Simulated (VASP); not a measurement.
P, 8 atoms in the cell. It takes space group Pm-3n (No. 223, cubic). The conventional cell has a = 4.957 Å, b = 4.957 Å, c = 4.957 Å, α = 90.00°, β = 90.00°, γ = 90.00°. P (site symmetry m-3) has 12 P at 2.77 Å within 3.7 Å. Within 3.3 Å of P (site symmetry -4m2) lie 14 P at 2.48 to 3.04 Å. 

| Property | Result |
| --- | --- |
| Program | VASP 6.6.1 |
| Task | relaxation of cell and atoms |
| Functional | r2SCAN |
| Potentials or basis | VASP PAW PBE potentials, release 64 (P) |
| Cutoff | 600 eV |
| k mesh | 5 × 5 × 5 |
| Occupations | fermi-dirac, width 0.1 eV |
| Spin | no spin polarisation |
| Dipole correction | no |
| Further INCAR settings | ALGO = Normal; EDIFF = 1e-06; IBRION = 2; EDIFFG = -0.01; NSW = 80; ISIF = 3 |

Potentials or basis: VASP PAW PBE potentials, release 64 (P).

Command:

```console
$ cat potpaw_PBE.64/P/POTCAR > POTCAR
$ cp INCAR.step1 INCAR
$ mpirun -np 1 vasp_std > vasp.out
$ cp INCAR.step2 INCAR
$ mpirun -np 1 vasp_std > vasp.out
```

Hardware: 1 thread of Intel(R) Xeon(R) Platinum 8559C (Emerald Rapids) (shared host).

Task: How long does it take, and how much memory?

Result: Wall time 3 min on 1 thread of Intel(R) Xeon(R) Platinum 8559C (Emerald Rapids) (shared host), peak memory 0.25 GiB. Counts: k points 10, ion steps 3.
